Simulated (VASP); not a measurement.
# AlCo (Pm-3m) in VASP: single point with PBE

Aim: the single point of AlCo with PBE.

Everything below comes from runs of VASP 6.6.1. Logs are shortened: lines on timing, memory, paths and dates and some standing lists are left out, and cuts for length are marked.

## Step 1: The cell of the first run

It takes space group Pm-3m (No. 221, cubic). Conventional cell: a = 2.781 Å, b = 2.781 Å, c = 2.781 Å, α = 90.00°, β = 90.00°, γ = 90.00°. Within 3.2 Å of Al (site symmetry m-3m) lie 8 Co at 2.41 Å and 6 Al at 2.78 Å. Within 3.2 Å of Co (site symmetry m-3m) lie 8 Al at 2.41 Å and 6 Co at 2.78 Å.

## Step 2: Single point, PBE, collinear spin, ferromagnetic start

Input file INCAR:

```
SYSTEM = AlCo
PREC = Accurate
ENCUT = 600
EDIFF = 1E-6
ISMEAR = -1
SIGMA = 0.1
LREAL = .FALSE.
LASPH = .TRUE.
NELM = 200
ALGO = Normal
ISIF = 2
LWAVE = .FALSE.
LCHARG = .FALSE.
ISPIN = 2
MAGMOM = 0 2.5
LORBIT = 11
LMAXMIX = 4
GGA = PE
NBANDS = 17
GGA_COMPAT = .FALSE.
```

Input file KPOINTS:

```
Automatic mesh
0
G
  8 8 8
  0 0 0
```

Input file POSCAR:

```
AlCo
1.0
    2.7812953289      0.0000000000      0.0000000000
    0.0000000000      2.7812953289      0.0000000000
    0.0000000000      0.0000000000      2.7812953289
Al Co
1 1
Direct
    0.0000000000      0.0000000000      0.0000000000
    0.5000000000      0.5000000000      0.5000000000
```

Potentials or basis: VASP PAW PBE potentials, release 64 (Al, Co).

Run with:

```
cat potpaw_PBE.64/Al/POTCAR potpaw_PBE.64/Co/POTCAR > POTCAR
mpirun -np 1 vasp_std > vasp.out
```

OUTCAR:

```text
SYSTEM = AlCo
   PREC = Accurate
   ENCUT = 600
   EDIFF = 1E-6
   ISMEAR = -1
   LREAL = .FALSE.
   LASPH = .TRUE.
   NELM = 200
   ISIF = 2
   ISPIN = 2
   LORBIT = 11
   GGA = PE

 ion  position               nearest neighbor table
   1  0.000  0.000  0.000-   2 2.41   2 2.41   2 2.41   2 2.41   2 2.41   2 2.41   2 2.41   2 2.41

   2  0.500  0.500  0.500-   1 2.41   1 2.41   1 2.41   1 2.41   1 2.41   1 2.41   1 2.41   1 2.41

  LATTYP: Found a simple cubic cell.
 ALAT       =     2.7812953289

  Lattice vectors:

 A1 = (   2.7812953289,   0.0000000000,   0.0000000000)
 A2 = (   0.0000000000,   2.7812953289,   0.0000000000)
 A3 = (   0.0000000000,   0.0000000000,   2.7812953289)

Analysis of symmetry for initial positions (statically):
=====================================================================
 Subroutine PRICEL returns:
 Original cell was already a primitive cell.

 Routine SETGRP: Setting up the symmetry group for a
 simple cubic supercell.

 Subroutine GETGRP returns: Found 48 space group operations
 (whereof 48 operations were pure point group operations)
 out of a pool of 48 trial point group operations.

The static configuration has the point symmetry O_h .

Analysis of symmetry for dynamics (positions and initial velocities):
=====================================================================
 Subroutine PRICEL returns:
 Original cell was already a primitive cell.

 Routine SETGRP: Setting up the symmetry group for a
 simple cubic supercell.

 Subroutine GETGRP returns: Found 48 space group operations
 (whereof 48 operations were pure point group operations)
 out of a pool of 48 trial point group operations.

The dynamic configuration has the point symmetry O_h .

Analysis of structural, dynamic, and magnetic symmetry:
=====================================================================
 Subroutine PRICEL returns:
 Original cell was already a primitive cell.

 Routine SETGRP: Setting up the symmetry group for a
 simple cubic supercell.

 Subroutine GETGRP returns: Found 48 space group operations
 (whereof 48 operations were pure point group operations)
 out of a pool of 48 trial point group operations.

The overall configuration has the point symmetry O_h .

 Subroutine INISYM returns: Found 48 space group operations
 (whereof 48 operations are pure point group operations),
 and found     1 'primitive' translations

----------------------------------------------------------------------------------------

                                     Primitive cell

  volume of cell :      21.5150

  direct lattice vectors                    reciprocal lattice vectors
     2.781295329  0.000000000  0.000000000     0.359544702  0.000000000  0.000000000
     0.000000000  2.781295329  0.000000000     0.000000000  0.359544702  0.000000000
     0.000000000  0.000000000  2.781295329     0.000000000  0.000000000  0.359544702

  length of vectors
     2.781295329  2.781295329  2.781295329     0.359544702  0.359544702  0.359544702

  position of ions in fractional coordinates (direct lattice)
     0.000000000  0.000000000  0.000000000
     0.500000000  0.500000000  0.500000000

  ion indices of the primitive-cell ions
   primitive index   ion index
                 1           1
                 2           2

----------------------------------------------------------------------------------------

 KPOINTS: Automatic mesh

Automatic generation of k-mesh.
 Grid dimensions read from file:
 generate k-points for:    8    8    8

 Generating k-lattice:

  Cartesian coordinates                     Fractional coordinates (reciprocal lattice)
     0.044943088  0.000000000  0.000000000     0.125000000  0.000000000  0.000000000
     0.000000000  0.044943088  0.000000000     0.000000000  0.125000000  0.000000000
     0.000000000  0.000000000  0.044943088     0.000000000  0.000000000  0.125000000

  Length of vectors
     0.044943088  0.044943088  0.044943088

  Shift w.r.t. Gamma in fractional coordinates (k-lattice)
     0.000000000  0.000000000  0.000000000

 Subroutine IBZKPT returns following result:
 ===========================================

 Found     35 irreducible k-points:

 Following reciprocal coordinates:
            Coordinates               Weight
  0.000000  0.000000  0.000000      1.000000
  0.125000  0.000000  0.000000      6.000000
  0.250000  0.000000  0.000000      6.000000
  0.375000  0.000000  0.000000      6.000000
  0.500000  0.000000  0.000000      3.000000
  0.125000  0.125000  0.000000     12.000000
[... 16 lines left out ...]
  0.375000  0.375000  0.125000     24.000000
  0.500000  0.375000  0.125000     24.000000
 [... further k-points ...]
   k-points           NKPTS =     35   k-points in BZ     NKDIM =     35   number of bands    NBANDS=     17
   number of dos      NEDOS =    301   number of ions     NIONS =      2
   total plane-waves  NPLWV =  13824
   dimension x,y,z NGX =    24 NGY =   24 NGZ =   24
   dimension x,y,z NGXF=    48 NGYF=   48 NGZF=   48
   ions per type =               1   1
   NGX,Y,Z   is equivalent  to a cutoff of  14.35, 14.35, 14.35 a.u.
   NGXF,Y,Z  is equivalent  to a cutoff of  28.69, 28.69, 28.69 a.u.
 SYSTEM =  AlCo
   PREC   = accura    normal or accurate (medium, high low for compatibility)
   ISTART =      0    job   : 0-new  1-cont  2-samecut
   ICHARG =      2    charge: 1-file 2-atom 10-const
   ISPIN  =      2    spin polarized calculation?
   LNONCOLLINEAR =      F non collinear calculations
   LSORBIT =      F    spin-orbit coupling
   LASPH  =      T    aspherical Exc in radial PAW
   ENCUT  =  600.0 eV  44.10 Ry    6.64 a.u.   5.55  5.55  5.55*2*pi/ulx,y,z
   NELM   =    200;   NELMIN=  2; NELMDL= -5     # of ELM steps
   EDIFF  = 0.1E-05   stopping-criterion for ELM
   LREAL  =      F    real-space projection
   EDIFFG = 0.1E-04   stopping-criterion for IOM
   NSW    =      0    number of steps for IOM
   IBRION =     -1    ionic relax: 0-MD 1-quasi-New 2-CG
   NFREE  =      0    steps in history (QN), initial steepest desc. (CG)
   ISIF   =      2    stress and relaxation
   ISYM   =      2    0-nonsym 1-usesym 2-fastsym
   POTIM  = 0.5000    time-step for ionic-motion
   TEBEG  =    0.0;   TEEND  =   0.0 temperature during run
   PSTRESS=    0.0 pullay stress
   NELECT =      12.0000    total number of electrons
   NUPDOWN=      -1.0000    fix difference up-down
   EMIN   =  10.00;   EMAX   =-10.00  energy-range for DOS
   EFERMI =   0.00;   METHOD = LEGACY
   ISMEAR =    -1;   SIGMA  =   0.10  broadening in eV -4-tet -1-fermi 0-gaus
   EFERMI_NEDOS =   21; number of points for ismear=-14 and -15
   IALGO  =     38    algorithm
   IMIX   =      4    mixing-type and parameters
     AMIX     =   0.40;   BMIX     =  1.00
     AMIX_MAG =   1.60;   BMIX_MAG =  1.00
  volume/ion in A,a.u.               =      10.76        72.60
  Fermi-wavevector in a.u.,A,eV,Ry     =   1.347581  2.546558 24.707826  1.815974
  Thomas-Fermi vector in A             =   2.475320
   LORBIT       =     11    0 simple, 1 ext, 2 COOP (PROOUT), +10 PAW based schemes
   GGA     = PE    functional components
   LHFCALC =     F    Hartree Fock is set to
   AEXX    =    0.0000 exact exchange contribution
   IVDW    =     0    specifies the selected vdW correction
   LEPSILON=     F    determine dielectric tensor
   LRPA    =     F    only Hartree local field effects (RPA)
 spin polarized calculation
  energy-cutoff  :      600.00
  volume of cell :       21.51
 maximum number of plane-waves:       739
 NGX is ok and might be reduce to    24

 number of electron      12.0000003 magnetization       0.0007596

 Free energy of the ion-electron system (eV)
  ---------------------------------------------------
  ext. energy  EPLUGINS =         0.00000000
  ---------------------------------------------------
  free energy    TOTEN  =       -11.92072020 eV

  energy without entropy =      -11.89009011  energy(sigma->0) =      -11.90540516

 E-fermi :  11.5633     XC(G=0): -12.6259

 val. band max:       11.5411940279   @ k =   0.5000   0.3750   0.0000
 cond. band min:      11.6387956670   @ k =   0.5000   0.3750   0.1250
 fundamental gap:      0.0976016391
 Fermi energy:        11.5632879528

 spin component 1

 k-point     1 :       0.0000    0.0000    0.0000
  band No.  band energies     occupation
      1       0.0101      1.00000
      2       8.2848      1.00000
      3       8.2848      1.00000
      4      10.6575      0.99988
      5      10.6575      0.99988
      6      10.6575      0.99988
[... 9 lines left out ...]
     16      35.9987      0.00000
     17      35.9987      0.00000
[... 441 lines left out ...]
 k-point    24 :       0.5000    0.3750    0.1250
  band No.  band energies     occupation
      1       5.8773      1.00000
      2       7.2682      1.00000
      3       8.5162      1.00000
      4       9.1627      1.00000
      5      10.2031      1.00000
      6      10.4573      0.99998
[... 9 lines left out ...]
     16      34.0190      0.00000
     17      37.1537      0.00000

 [... further k-points ...]

 spin component 2

 k-point     1 :       0.0000    0.0000    0.0000
  band No.  band energies     occupation
      1       0.0099      1.00000
      2       8.2862      1.00000
      3       8.2862      1.00000
      4      10.6579      0.99988
      5      10.6579      0.99988
      6      10.6579      0.99988
[... 9 lines left out ...]
     16      35.9985      0.00000
     17      35.9985      0.00000
[... 441 lines left out ...]
 k-point    24 :       0.5000    0.3750    0.1250
  band No.  band energies     occupation
      1       5.8772      1.00000
      2       7.2683      1.00000
      3       8.5163      1.00000
      4       9.1637      1.00000
      5      10.2038      1.00000
      6      10.4575      0.99998
[... 9 lines left out ...]
     16      34.0189      0.00000
     17      37.1534      0.00000

 [... further k-points ...]

------------------------ aborting loop because EDIFF is reached ----------------------------------------

  FORCE on cell =-STRESS in cart. coord.  units (eV):
  Direction    XX          YY          ZZ          XY          YZ          ZX
  --------------------------------------------------------------------------------------
  -------------------------------------------------------------------------------------
  Total        2.1467520      2.1467520      2.1467520     -0.0000000      0.0000000     -0.0000000
  in kB      159.8641690    159.8641690    159.8641690     -0.0000000      0.0000000     -0.0000000
  external PRESSURE =     159.8641690 kB  Pullay stress =       0.0000000 kB

 VOLUME and BASIS-vectors are now :
 -----------------------------------------------------------------------------
  energy-cutoff  :      600.00
  volume of cell :       21.51
      direct lattice vectors                 reciprocal lattice vectors
     2.781295329  0.000000000  0.000000000     0.359544702  0.000000000  0.000000000
     0.000000000  2.781295329  0.000000000     0.000000000  0.359544702  0.000000000
     0.000000000  0.000000000  2.781295329     0.000000000  0.000000000  0.359544702

 POSITION                                       TOTAL-FORCE (eV/Angst)
 -----------------------------------------------------------------------------------
      0.00000      0.00000      0.00000         0.000000      0.000000      0.000000
      1.39065      1.39065      1.39065         0.000000      0.000000      0.000000
 -----------------------------------------------------------------------------------
    total drift:                                0.000000     -0.000000     -0.000000

  FREE ENERGIE OF THE ION-ELECTRON SYSTEM (eV)
  ---------------------------------------------------
  free  energy   TOTEN  =       -11.9207202040 eV

  energy  without entropy=      -11.8900901109  energy(sigma->0) =      -11.90540516

 total charge

# of ion       s       p       d       tot
------------------------------------------
    1        0.405   0.463   0.000   0.868
    2        0.464   0.571   7.563   8.598
--------------------------------------------------
tot          0.869   1.034   7.563   9.466

 magnetization (x)

# of ion       s       p       d       tot
------------------------------------------
    1       -0.000  -0.000   0.000  -0.000
    2       -0.000  -0.000   0.001   0.001
--------------------------------------------------
tot         -0.000  -0.000   0.001   0.001
```

Wall time 22 s (1 thread of Intel Xeon (Emerald Rapids), shared host); peak memory 0.16 GiB.

Results:

* Free energy: -11.9207 eV
* Pressure: 16.0 GPa
* Band gap on the k mesh: zero (filled and empty bands overlap)
* Net moment: 0.00 μB per cell
* Valence electrons inside the program's atomic spheres: Al 0.87; Co 8.60

Levels at points of the mesh, in eV from the Fermi level:
Spin up:
| k point | band 3 | band 4 | band 5 | band 6 | band 7 | band 8 | band 9 | band 10 |
| --- | --- | --- | --- | --- | --- | --- | --- | --- |
| (0.00, 0.00, 0.00) | -3.28 | -0.91 | -0.91 | -0.91 | 6.38 | 6.38 | 6.38 | 9.07 |
| (0.50, 0.00, 0.00) | -2.62 | -1.86 | -1.86 | -0.78 | 0.25 | 8.52 | 11.06 | 11.06 |
| (0.50, 0.50, 0.00) | -2.80 | -2.80 | -1.65 | -1.65 | -0.23 | 2.68 | 3.92 | 13.65 |
| (0.50, 0.50, 0.50) | -4.27 | -0.19 | -0.19 | 2.42 | 2.42 | 2.42 | 4.84 | 5.76 |
Spin down:
```tsv
k point	band 4	band 5	band 6	band 7	band 8	band 9
(0.00, 0.00, 0.00)	-0.91	-0.91	-0.91	6.38	6.38	6.38
(0.50, 0.00, 0.00)	-1.86	-1.86	-0.78	0.25	8.52	11.06
(0.50, 0.50, 0.00)	-2.80	-1.65	-1.65	-0.23	2.68	3.92
(0.50, 0.50, 0.50)	-0.19	-0.19	2.42	2.42	2.42	4.84
```

Caveat: the cell stands under pressure; the moments typed at the start vanished in this run.

The gap in the log of VASP goes by the Fermi energy; the results here count the filled bands.